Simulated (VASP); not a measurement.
Input of a VASP 6.6.1 run:

INCAR

```
SYSTEM = Al16Ru15
PREC     = Accurate       ! precision mode
ENCUT    = 520            ! plane-wave cutoff, eV
EDIFF    = 1E-6           ! SCF threshold, eV
ISMEAR   = 1              ! smearing method
SIGMA    = 0.1            ! smearing width, eV
LREAL    = Auto         
LASPH    = .True.         ! aspherical terms in the spheres
NELM     = 100            ! most SCF steps
ALGO     = Normal         ! electronic algorithm
ISIF     = 2              ! what is computed and relaxed
LWAVE    = .False.        ! write WAVECAR
LCHARG   = .True.         ! write CHGCAR
GGA      = PE             ! functional
LELF     = .True.         ! ELF
LVHAR    = .True.       
NBANDS   = 150            ! bands
```

KPOINTS

```
regular mesh
0
Gamma
  2 2 2
  0 0 0
```

The input POSCAR:

```
Al16Ru15
1.0
    0.0000000000      6.0068828200      6.0068828200
    6.0068828200      0.0000000000      6.0068828200
    6.0068828200      6.0068828200      0.0000000000
Al Ru
16 15
Direct
    0.0011800630      0.0028265076     -0.0095634461
    0.2486142222      0.2502010685      0.2271473476
    0.0010941615      0.0027311170      0.5052420017
    0.2486580053      0.2502503453      0.7738002620
    0.0035738170      0.4988744728     -0.0014334390
    0.2557636042      0.7381906944      0.2527557213
   -0.0247633431      0.5236380656      0.5002139363
    0.2437522995      0.7601437612      0.7478037502
    0.4972180396      0.0052325808     -0.0014387662
    0.7365633112      0.2574687315      0.2527170157
    0.5218977286     -0.0230439821      0.5002194300
    0.7584957351      0.2454459400      0.7477855211
    0.4962513985      0.4978838592      0.0123376803
    0.7503980242      0.7520529591      0.2517996514
    0.4960999056      0.4977326992      0.4932541701
    0.7503879525      0.7520537083      0.7452991234
    0.1169629941      0.1186300818      0.1320548484
    0.3178369809      0.3196024556      0.4312405581
    0.3826254929      0.3843107264      0.8664361626
    0.1239733689      0.6248066780      0.1257523282
    0.3757667775      0.8779641884      0.3731561056
    0.1238684892      0.6248949101      0.6250452377
    0.3758153884      0.8780903770      0.8724573389
    0.6231474148      0.1256314669      0.1257771331
    0.8763631084      0.3774058140      0.3731480315
    0.6232371452      0.1255312485      0.6250167703
    0.8764863004      0.3774659117      0.8724309525
    0.6241704911      0.6258390770      0.1247870189
    0.8826341647      0.8843618494      0.3663166181
    0.6169133994      0.6186141151      0.6320165739
    0.8729464445      0.8746303461      0.8760337362
```

Potentials or basis: VASP PAW PBE potentials, release 64 (Al, Ru_pv).

The run is started by

```sh
$ cat potpaw_PBE.64/Al/POTCAR potpaw_PBE.64/Ru_pv/POTCAR > POTCAR
$ mpirun -np 1 vasp_std > vasp.out
```

**Question.** Predict the band gap on the k mesh.

**Answer.** Zero (bands 129 and 130 overlap by 0.54 eV).

**Question.** What does it give for the pressure?

**Answer.** -0.4 GPa.

**Question.** Predict the largest force.

**Answer.** 2.252 eV/Å.

Stress tensor (GPa, compression positive):
```
 0.22  0.00  0.00
 0.00  0.22  0.00
 0.00  0.00 -1.64
```

Caveat: the k points lie up to 0.45 Å⁻¹ apart, too coarse for converged energies and pressures of a metal.

Timing: the PBE single point behind this (31 atoms in its input) took 32 min on one MPI rank of Intel Xeon Platinum 8259CL (Skylake/Cascade Lake). The host was shared with other jobs, which can slow a run.
